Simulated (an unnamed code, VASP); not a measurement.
## CdSnO2 in VASP and in the unnamed code

```
Cd Sn O
1.0
     3.60511    0.00000    0.00000
    -1.80255    3.12212    0.00000
     0.00000    0.00000    6.00171
Cd Sn O
1 1 2
Direct
  0.00000 0.00000 0.93137
  0.33333 0.66667 0.41121
  0.33333 0.66667 0.79636
  0.66667 0.33333 0.22607
```

Change from the starting cell: species swapped into the YAgTe2 type (P3m1, No. 156).

Alike in both runs: functional PBE; k mesh 4 × 4 × 3; occupations gaussian, width 0.15 eV; no spin polarisation.

The unnamed code relaxed the structure, and its values are those at the end. VASP's run is a single point on that final structure, the one shown.

|  | VASP | unnamed code |
| --- | --- | --- |
| version | VASP 6.6.1 | unnamed code |
| potentials or method | VASP PAW PBE potentials, release 64 (Cd, Sn_d, O), cutoff 600 eV | scalar-relativistic, plane waves, PAW |
| valence electrons in the cell | 38 | 46 |

|  | VASP | unnamed code | unnamed code less VASP |
| --- | --- | --- | --- |
| gap on the k mesh at the Fermi level (eV) | 0.52 | 0.53 | +0.003 |
| least direct gap on the mesh (eV) | 1.31 | 1.30 | -0.004 |
| pressure (GPa) | 0.4 | 0.0 | -0.40 |
| rms of the force components (eV/Å) | 0.019 | 0.013 | -0.0061 |

VASP's potentials hold 38 valence electrons a cell and the unnamed code's 46, so a difference there can come from the potentials and not from the codes.

The k mesh is coarse, so the values compare programs but aren't converged.

How long it took:

|  | VASP | unnamed code |
| --- | --- | --- |
| wall time | not given | 27 s |
| run on | 1 core | 1 thread |
| processor | Intel Xeon Platinum 8559C (Emerald Rapids) | Intel Xeon Platinum 8259CL (Skylake/Cascade Lake) |
| launch command | `mpirun -np 1 vasp_std > vasp.out` | `dft run input.yaml --threads 1 --pin off --max-ram 2560MiB --backend cpu --events-out ev --progress --plain --runs-dir out` |

Each run was timed once on a host shared with other jobs, which can slow it. The unnamed code's time covers its whole relaxation, of 8 steps. The unnamed code was a development build.
